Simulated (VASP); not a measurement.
A run of VASP 6.6.1 is set up as follows.

The input INCAR:

```
ALGO = Normal ; EDIFF = 1E-7
ENCUT = 520 ; GGA = PE
GGA_COMPAT = False ; ISIF = 2
ISMEAR = -1 ; LASPH = True
LCHARG = False ; LORBIT = 11
LORBMOM = True ; LREAL = False
LSORBIT = True ; LWAVE = False
MAGMOM = 0 0 0 0 0 0 ; NBANDS = 30
NELM = 150 ; PREC = Accurate
SIGMA = 0.05
```

KPOINTS

```
k-points
0
Gamma
  6 6 6
```

POSCAR

```
CdSe
1.0
    0.0000000000      3.0702711986      3.0702711986
    3.0702711986      0.0000000000      3.0702711986
    3.0702711986      3.0702711986      0.0000000000
Cd Se
1 1
Direct
    0.0000000000      0.0000000000      0.0000000000
    0.2500000000      0.2500000000      0.2500000000
```

Potentials or basis: VASP PAW PBE potentials, release 64 (Cd, Se).

Launch:

```bash
$ cat potpaw_PBE.64/Cd/POTCAR potpaw_PBE.64/Se/POTCAR > POTCAR
$ mpirun -np 1 vasp_ncl > vasp.out
```

**Question.** Predict the net moment.

**Answer.** 0.00 μB per cell.

**Question.** What does it give for the pressure?

**Answer.** 1.6 GPa.

Moments on the atoms (μB; x, y, z):
```
Cd  0.00 0.00 0.00
Se  0.00 0.00 0.00
```

Time and hardware: a run of the PBE single point with spin-orbit coupling behind this (2 atoms in its input) took 38 s of wall time on one MPI rank of Intel Xeon 6975P-C (Granite Rapids). The host was shared with other jobs, which can slow a run.
